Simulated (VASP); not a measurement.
# Al48N48O (a cell with a defect) in VASP: single point with PBEsol

Aim: the single point of Al48N48O (a cell with a defect) with PBEsol.

All numbers are computed with VASP 6.6.1; they aren't measurements. Logs are shortened: lines on timing, memory, paths and dates and some standing lists are left out, and cuts for length are marked.

### Step 1. The cell of the first run

The cell holds a defect, 97 atoms: a = 9.341 Å, b = 10.787 Å, c = 9.967 Å, α = 90.00°, β = 90.00°, γ = 90.00°.

### Step 2. Single point, PBEsol

Contents of INCAR:

```
SYSTEM = Al48N48O
PREC = Accurate
ENCUT = 520
EDIFF = 1E-6
ISMEAR = -1
SIGMA = 0.05
LREAL = Auto
LASPH = .TRUE.
NELM = 120
ALGO = Normal
ISIF = 2
LWAVE = .FALSE.
LCHARG = .FALSE.
GGA = PS
NBANDS = 249
GGA_COMPAT = .FALSE.
```

Contents of KPOINTS:

```
regular mesh
0
G
  1 1 1
  0 0 0
```

Contents of POSCAR:

```
Al48N48O
1.0
    9.3414480000      0.0000000000      0.0000000000
    0.0000000000     10.7865750000      0.0000000000
    0.0000000000      0.0000000000      9.9670570000
Al N O
48 48 1
Direct
    0.1657760000      0.0831130000      0.2480960000
    0.1648330000      0.0818280000      0.7496260000
    0.0002090000      0.3343740000      0.2500230000
    0.0003660000      0.3338040000      0.7487130000
    0.5001060000      0.0828460000      0.2493520000
    0.5003440000      0.0821880000      0.7485370000
    0.3334690000      0.3322170000      0.2481300000
    0.3289780000      0.3273530000      0.7556220000
    0.1682340000      0.5844010000      0.2463550000
    0.1664360000      0.5831550000      0.7480510000
    0.0003730000      0.8333310000      0.2471610000
    0.0000840000      0.8315760000      0.7476620000
    0.8347070000      0.0839040000      0.2478780000
    0.8347920000      0.0817810000      0.7493060000
    0.6659250000      0.3337550000      0.2482910000
    0.6708400000      0.3278150000      0.7554380000
    0.5003970000      0.5874680000      0.2333900000
    0.4979570000      0.5776410000      0.7353240000
    0.3327530000      0.8338090000      0.2470590000
    0.3326580000      0.8354590000      0.7487810000
    0.8331720000      0.5843680000      0.2465780000
    0.8329060000      0.5824310000      0.7470750000
    0.6685640000      0.8354190000      0.2456450000
    0.6663330000      0.8332500000      0.7469710000
    0.0007610000      0.1692070000      0.4992290000
    0.0000770000      0.1671140000      0.9988630000
    0.3292210000      0.1596480000      0.4988990000
    0.3329680000      0.1644900000      0.0004220000
    0.1699180000      0.4170200000      0.4985680000
    0.1658420000      0.4166410000      0.0003520000
    0.0030400000      0.6658330000      0.4966890000
    0.0000000000      0.6660880000      0.9975760000
    0.6703650000      0.1621600000      0.4986340000
    0.6672310000      0.1649750000      0.0007510000
    0.4977800000      0.3803610000      0.5161040000
    0.4998000000      0.4159590000      0.9953310000
    0.3312670000      0.6738760000      0.5000950000
    0.3331870000      0.6670110000      0.9915220000
    0.1641080000      0.9176680000      0.4984780000
    0.1661700000      0.9162150000      0.9981290000
    0.8327290000      0.4172490000      0.4991920000
    0.8341840000      0.4167830000      0.0000340000
    0.6796140000      0.6789580000      0.4964760000
    0.6667000000      0.6667530000      0.9923630000
    0.5004350000      0.9166200000      0.4969940000
    0.5002670000      0.9165550000      0.9979260000
    0.8379170000      0.9199100000      0.4981090000
    0.8341470000      0.9161470000      0.9970540000
    0.0003520000      0.1682240000      0.1894540000
    0.9999920000      0.1670890000      0.6901370000
    0.3335440000      0.1652590000      0.1903100000
    0.3316030000      0.1629040000      0.6900340000
    0.1669140000      0.4169570000      0.1909980000
    0.1683470000      0.4158570000      0.6897710000
    0.0003680000      0.6666590000      0.1884000000
    0.9996430000      0.6651900000      0.6875130000
    0.6666720000      0.1663320000      0.1911320000
    0.6684900000      0.1635840000      0.6895660000
    0.4994910000      0.4179020000      0.1895720000
    0.4998030000      0.4003930000      0.7046690000
    0.3314100000      0.6686400000      0.1818020000
    0.3297590000      0.6709120000      0.6920870000
    0.1660800000      0.9171000000      0.1883220000
    0.1648460000      0.9167050000      0.6891600000
    0.8331970000      0.4171710000      0.1909200000
    0.8322860000      0.4153940000      0.6899840000
    0.6695430000      0.6695120000      0.1827800000
    0.6672900000      0.6667390000      0.6858290000
    0.5003640000      0.9168230000      0.1888510000
    0.5001750000      0.9162940000      0.6879180000
    0.8351560000      0.9179380000      0.1873710000
    0.8344370000      0.9159570000      0.6888340000
    0.1627200000      0.0824090000      0.4386280000
    0.1658620000      0.0828800000      0.9400460000
    0.0005690000      0.3355910000      0.4407730000
    0.9999920000      0.3335380000      0.9397330000
    0.5004450000      0.0836870000      0.4403350000
    0.5003990000      0.0833300000      0.9395420000
    0.3297990000      0.3241280000      0.4387600000
    0.3308030000      0.3310360000      0.9445970000
    0.1708540000      0.5840430000      0.4374700000
    0.1656540000      0.5821460000      0.9382890000
    0.0003240000      0.8323420000      0.4382480000
    0.0002180000      0.8322720000      0.9382550000
    0.8371850000      0.0848330000      0.4385200000
    0.8339680000      0.0830210000      0.9398040000
    0.6681380000      0.3297770000      0.4400140000
    0.6690640000      0.3313430000      0.9445450000
    0.5098420000      0.6285610000      0.4163380000
    0.5001910000      0.5820900000      0.9334940000
    0.3298260000      0.8395490000      0.4381940000
    0.3333750000      0.8352370000      0.9385870000
    0.8353120000      0.5836340000      0.4379120000
    0.8337980000      0.5825040000      0.9375990000
    0.6725380000      0.8426220000      0.4362940000
    0.6668830000      0.8341210000      0.9370930000
    0.4692190000      0.5392360000      0.5210330000
```

Potentials or basis: VASP PAW PBE potentials, release 64 (Al, N, O).

The run is started by

```bash
cat potpaw_PBE.64/Al/POTCAR potpaw_PBE.64/N/POTCAR potpaw_PBE.64/O/POTCAR > POTCAR
mpirun -np 1 vasp_gam > vasp.out
```

OUTCAR:

```text
SYSTEM = Al48N48O
   PREC = Accurate
   ENCUT = 520
   EDIFF = 1E-6
   ISMEAR = -1
   LREAL = Auto
   LASPH = .TRUE.
   NELM = 120
   ISIF = 2
   GGA = PS

 ion  position               nearest neighbor table
   1  0.166  0.083  0.248-  63 1.89  49 1.89  51 1.89  73 1.90  27 3.04  28 3.05  26 3.06  39 3.07
                            40 3.07  25 3.08  13 3.09  11 3.11  19 3.11   7 3.11   3 3.12   5 3.12
   2  0.165  0.082  0.750-  64 1.88  52 1.88  50 1.89  74 1.90  27 3.05  40 3.05   8 3.06  26 3.06
                            39 3.07  25 3.08  14 3.08  28 3.08  20 3.09  12 3.11   4 3.12   6 3.13
   3  0.000  0.334  0.250-  53 1.89  49 1.89  65 1.89  75 1.90  25 3.06  30 3.06  42 3.07  41 3.07
                            29 3.07  26 3.09  13 3.11   7 3.11  21 3.12   1 3.12   9 3.12  15 3.12
   4  0.000  0.334  0.749-  50 1.89  66 1.89  54 1.89  76 1.90  25 3.06   8 3.07  41 3.07  26 3.07
                            30 3.08  16 3.08  42 3.08  29 3.09  22 3.10  10 3.10   2 3.12  14 3.13
   5  0.500  0.083  0.249-  51 1.89  57 1.89  69 1.89  77 1.90  45 3.05  34 3.06  28 3.06  27 3.07
                            33 3.07  46 3.08  23 3.10   7 3.11  19 3.11  15 3.12   1 3.12  13 3.13
   6  0.500  0.082  0.749-  70 1.89  52 1.89  58 1.89  78 1.90  46 3.06  27 3.07  33 3.08  45 3.08
                            28 3.09  20 3.09  34 3.09   8 3.09  16 3.09  24 3.10  14 3.12   2 3.13
   7  0.333  0.332  0.248-  51 1.89  53 1.89  59 1.90  79 1.90  28 3.06  30 3.06  29 3.07  36 3.09
                            15 3.11   5 3.11   1 3.11   3 3.11  27 3.12  35 3.12   9 3.13  17 3.17
   8  0.329  0.327  0.756-  60 1.85  80 1.88  52 1.89  54 1.90  35 2.92  28 3.01  36 3.03  30 3.03
                             2 3.06   4 3.07   6 3.09  29 3.12  27 3.13  18 3.13  10 3.15  16 3.19
   9  0.168  0.584  0.246-  61 1.89  53 1.89  55 1.89  81 1.91  30 3.05  31 3.06  32 3.07  29 3.10
                            19 3.10  38 3.10  17 3.11  37 3.11  11 3.11   3 3.12   7 3.13  21 3.13
  10  0.166  0.583  0.748-  62 1.88  56 1.89  54 1.90  82 1.90  38 3.02  29 3.07  31 3.07  32 3.07
                            37 3.07  30 3.09  12 3.10  18 3.10   4 3.10  22 3.12  20 3.13   8 3.15
  11  0.000  0.833  0.247-  63 1.89  71 1.89  55 1.89  83 1.90  40 3.06  48 3.07  47 3.07  39 3.07
                            32 3.07  31 3.07  23 3.10  19 3.10   1 3.11  21 3.11   9 3.11  13 3.11
  12  0.000  0.832  0.748-  64 1.88  72 1.89  56 1.89  84 1.90  39 3.06  47 3.06  32 3.06  48 3.07
                            31 3.07  40 3.08  10 3.10  20 3.11   2 3.11  22 3.11  14 3.11  24 3.12
  13  0.835  0.084  0.248-  49 1.89  71 1.89  57 1.89  85 1.90  34 3.05  33 3.05  47 3.06  26 3.06
                            48 3.09  25 3.09   1 3.09  23 3.10   3 3.11  11 3.11  15 3.12   5 3.13
  14  0.835  0.082  0.749-  58 1.88  72 1.89  50 1.89  86 1.90  48 3.05  47 3.05  33 3.06  16 3.06
                            26 3.07   2 3.08  25 3.08  34 3.09  24 3.11  12 3.11   6 3.12   4 3.13
  15  0.666  0.334  0.248-  65 1.89  59 1.89  57 1.89  87 1.91  42 3.07  34 3.07  41 3.08  36 3.09
                             7 3.11  33 3.11   5 3.12  21 3.12  13 3.12   3 3.12  35 3.14  17 3.15
  16  0.671  0.328  0.755-  60 1.85  88 1.89  58 1.89  66 1.90  35 2.94  34 3.01  36 3.03  42 3.03
                            14 3.06   4 3.08   6 3.09  41 3.12  33 3.12  22 3.14  18 3.15   8 3.19
  17  0.500  0.587  0.233-  61 1.88  89 1.88  67 1.88  59 1.88  44 2.99  38 3.00  36 3.01  19 3.09
                            23 3.10   9 3.11  21 3.11  15 3.15   7 3.17  37 3.23  43 3.26
  18  0.498  0.578  0.735-  62 1.91  68 1.92  60 1.94  90 1.98  97 2.19  37 3.00  35 3.05  10 3.10
                            43 3.12  36 3.12  22 3.13  38 3.13   8 3.13  16 3.15  44 3.16  24 3.18
  19  0.333  0.834  0.247-  63 1.89  69 1.89  61 1.90  91 1.91  37 3.06  40 3.06  46 3.07  45 3.08
                            17 3.09  39 3.10   9 3.10  11 3.10   5 3.11   1 3.11  38 3.12  23 3.14
  20  0.333  0.835  0.749-  62 1.86  70 1.89  64 1.89  92 1.89  38 3.03  37 3.03  40 3.06  46 3.06
                            39 3.08   2 3.09  45 3.09   6 3.09  12 3.11  24 3.12  10 3.13  18 3.18
  21  0.833  0.584  0.247-  65 1.89  55 1.89  67 1.89  93 1.91  43 3.05  42 3.05  32 3.06  31 3.08
                            41 3.10  44 3.10  11 3.11  17 3.11  23 3.11   3 3.12  15 3.12   9 3.13
  22  0.833  0.582  0.747-  66 1.89  56 1.89  68 1.90  94 1.90  44 3.04  41 3.05  43 3.06  32 3.08
                            42 3.09  31 3.09   4 3.10  12 3.11  10 3.12  24 3.12  18 3.13  16 3.14
  23  0.669  0.835  0.246-  71 1.88  69 1.89  67 1.90  95 1.90  43 3.02  48 3.05  46 3.06  45 3.08
                            13 3.10   5 3.10  11 3.10  17 3.10  47 3.11  44 3.11  21 3.11  19 3.14
  24  0.666  0.833  0.747-  70 1.89  96 1.89  68 1.90  72 1.90  43 3.00  44 3.03  45 3.07  48 3.08
                            46 3.08  47 3.10   6 3.10  14 3.11  20 3.12  12 3.12  22 3.12  18 3.18
[... 389 lines left out ...]
   NUPDOWN=      -1.0000    fix difference up-down
   EMIN   =  10.00;   EMAX   =-10.00  energy-range for DOS
   EFERMI =   0.00;   METHOD = LEGACY
   ISMEAR =    -1;   SIGMA  =   0.05  broadening in eV -4-tet -1-fermi 0-gaus
   EFERMI_NEDOS =   21; number of points for ismear=-14 and -15
   IALGO  =     38    algorithm
   IMIX   =      4    mixing-type and parameters
     AMIX     =   0.40;   BMIX     =  1.00
     AMIX_MAG =   1.60;   BMIX_MAG =  1.00
  volume/ion in A,a.u.               =      10.35        69.87
  Fermi-wavevector in a.u.,A,eV,Ry     =   1.194377  2.257045 19.409209  1.426537
  Thomas-Fermi vector in A             =   2.330369
   LORBIT       =      0    0 simple, 1 ext, 2 COOP (PROOUT), +10 PAW based schemes
   GGA     = PS    functional components
   LHFCALC =     F    Hartree Fock is set to
   AEXX    =    0.0000 exact exchange contribution
   IVDW    =     0    specifies the selected vdW correction
   LEPSILON=     F    determine dielectric tensor
   LRPA    =     F    only Hartree local field effects (RPA)
 non-spin polarized calculation
  energy-cutoff  :      520.00
  volume of cell :     1004.30
 maximum number of plane-waves:     13542
 NGX is ok and might be reduce to    70

 number of electron     389.9999995 magnetization

 Free energy of the ion-electron system (eV)
  ---------------------------------------------------
  ext. energy  EPLUGINS =         0.00000000
  ---------------------------------------------------
  free energy    TOTEN  =      -753.78361015 eV

  energy without entropy =     -753.78361015  energy(sigma->0) =     -753.78361015

 E-fermi :   7.4409     XC(G=0): -11.1316

 val. band max:        6.2500288260   @ k =   0.0000   0.0000   0.0000
 cond. band min:      10.2110710125   @ k =   0.0000   0.0000   0.0000
 fundamental gap:      3.9610421865
 Fermi energy:         7.4409364040

 k-point     1 :       0.0000    0.0000    0.0000
  band No.  band energies     occupation
      1     -14.5765      2.00000
      2      -9.0289      2.00000
      3      -8.3672      2.00000
      4      -8.2698      2.00000
      5      -8.1778      2.00000
      6      -8.1443      2.00000
[... 199 lines left out ...]
    206      11.8522      0.00000
    207      11.8584      0.00000
 [bands above 207 left out]

------------------------ aborting loop because EDIFF is reached ----------------------------------------

  FORCE on cell =-STRESS in cart. coord.  units (eV):
  Direction    XX          YY          ZZ          XY          YZ          ZX
  --------------------------------------------------------------------------------------
  -------------------------------------------------------------------------------------
  Total       14.8155821     14.2881186      4.9657729      0.7065526     -3.9982709     -0.6315011
  in kB       23.6354891     22.7940197      7.9219615      1.1271725     -6.3784931     -1.0074418
  external PRESSURE =      18.1171568 kB  Pullay stress =       0.0000000 kB

 VOLUME and BASIS-vectors are now :
 -----------------------------------------------------------------------------
  energy-cutoff  :      520.00
  volume of cell :     1004.30
      direct lattice vectors                 reciprocal lattice vectors
     9.341448000  0.000000000  0.000000000     0.107049785  0.000000000  0.000000000
     0.000000000 10.786575000  0.000000000     0.000000000  0.092707834  0.000000000
     0.000000000  0.000000000  9.967057000     0.000000000  0.000000000  0.100330519

 POSITION                                       TOTAL-FORCE (eV/Angst)
 -----------------------------------------------------------------------------------
      1.54859      0.89650      2.47279        -0.000049      0.033237     -0.027162
      1.53978      0.88264      7.47157         0.003425      0.032114     -0.028086
      0.00195      3.60675      2.49199        -0.000411      0.032051     -0.022548
      0.00342      3.60060      7.46247         0.000984      0.023356     -0.027857
      4.67171      0.89362      2.48531         0.002394      0.030693     -0.024390
      4.67394      0.88653      7.46071         0.001478      0.033670     -0.025416
[... 89 lines left out ...]
      6.22965      8.99731      9.34006         0.000450      0.049030      0.025538
      4.38318      5.81651      5.19317        -0.081569     -0.020159      0.077921
 -----------------------------------------------------------------------------------
    total drift:                               -0.006491     -0.014728     -0.007885

  FREE ENERGIE OF THE ION-ELECTRON SYSTEM (eV)
  ---------------------------------------------------
  free  energy   TOTEN  =      -753.7836101490 eV

  energy  without entropy=     -753.7836101489  energy(sigma->0) =     -753.78361015
```

It took 9.6 min on 1 thread of Oxide Virtual Turin-like, shared host; peak memory 0.86 GiB.

What came out:

| Property | Result |
| --- | --- |
| Free energy | -753.7836 eV |
| Pressure | 1.8 GPa |
| Largest force | 0.144 eV/Å |
| Band gap on the k mesh | 3.96 eV |

Forces on the atoms (eV/Å):
```
Al   0.000  0.033 -0.027
Al   0.003  0.032 -0.028
Al   0.000  0.032 -0.023
Al   0.001  0.023 -0.028
Al   0.002  0.031 -0.024
Al   0.001  0.034 -0.025
Al  -0.016  0.033 -0.027
Al   0.011  0.031 -0.028
Al  -0.009  0.036 -0.031
Al   0.004  0.039 -0.035
Al   0.000  0.033 -0.021
Al   0.001  0.030 -0.026
Al   0.003  0.031 -0.026
Al   0.000  0.031 -0.028
Al   0.016  0.034 -0.028
Al  -0.006  0.028 -0.026
Al   0.011  0.045 -0.042
Al  -0.001  0.040 -0.018
Al  -0.006  0.035 -0.032
Al  -0.006  0.033 -0.030
Al   0.001  0.041 -0.030
Al   0.003  0.035 -0.034
Al   0.007  0.027 -0.028
Al   0.008  0.040 -0.039
Al  -0.006 -0.032 -0.022
Al  -0.003 -0.036 -0.027
Al  -0.016 -0.037 -0.027
Al  -0.010 -0.038 -0.029
Al   0.000 -0.020 -0.027
Al  -0.005 -0.036 -0.023
Al  -0.004 -0.020 -0.029
Al  -0.004 -0.032 -0.023
Al   0.008 -0.041 -0.026
Al   0.006 -0.041 -0.029
Al  -0.005 -0.077 -0.031
Al  -0.001 -0.030 -0.032
Al  -0.011 -0.020 -0.009
Al  -0.012 -0.037 -0.023
Al  -0.011 -0.036 -0.032
Al   0.000 -0.035 -0.029
Al   0.003 -0.033 -0.032
Al   0.001 -0.034 -0.024
Al   0.006 -0.010 -0.023
Al   0.009 -0.033 -0.013
Al   0.009 -0.036 -0.029
Al  -0.004 -0.035 -0.029
Al   0.002 -0.025 -0.033
Al   0.001 -0.035 -0.030
N   -0.001 -0.044  0.024
N   -0.002 -0.047  0.029
N    0.001 -0.055  0.024
N    0.001 -0.052  0.031
N    0.002 -0.050  0.024
N   -0.005 -0.041  0.023
N   -0.002 -0.050  0.031
N   -0.005 -0.055  0.033
N   -0.003 -0.051  0.030
N   -0.003 -0.046  0.028
N    0.002 -0.043  0.026
N    0.001 -0.081  0.051
N    0.000 -0.050  0.029
N    0.004 -0.040  0.024
N   -0.002 -0.051  0.023
N    0.006 -0.047  0.030
N   -0.002 -0.051  0.029
N    0.000 -0.044  0.019
N    0.002 -0.041  0.007
N    0.000 -0.057  0.000
N    0.002 -0.051  0.035
N   -0.003 -0.050  0.028
N   -0.005 -0.048  0.025
N   -0.005 -0.048  0.032
N    0.025  0.051  0.026
N    0.004  0.052  0.029
N   -0.003  0.067  0.025
N    0.002  0.056  0.030
N    0.003  0.051  0.028
N    0.003  0.050  0.028
N    0.031  0.023  0.031
N    0.004  0.048  0.022
N    0.004  0.010  0.037
N    0.007  0.049  0.030
N    0.003  0.052  0.029
N   -0.001  0.045  0.028
N   -0.012  0.047  0.031
N   -0.003  0.054  0.029
N   -0.024  0.048  0.037
N   -0.003  0.051  0.022
N    0.084  0.109 -0.042
N    0.001  0.055  0.030
N    0.008  0.038  0.028
N    0.003  0.058  0.033
N   -0.005  0.042  0.010
N   -0.004  0.046  0.026
N   -0.011  0.060  0.031
N    0.000  0.049  0.026
O   -0.082 -0.020  0.078
```

Caveat: the k points lie up to 0.67 Å⁻¹ apart; the PAW data sets were made with another functional, which shifts forces and pressure a little.
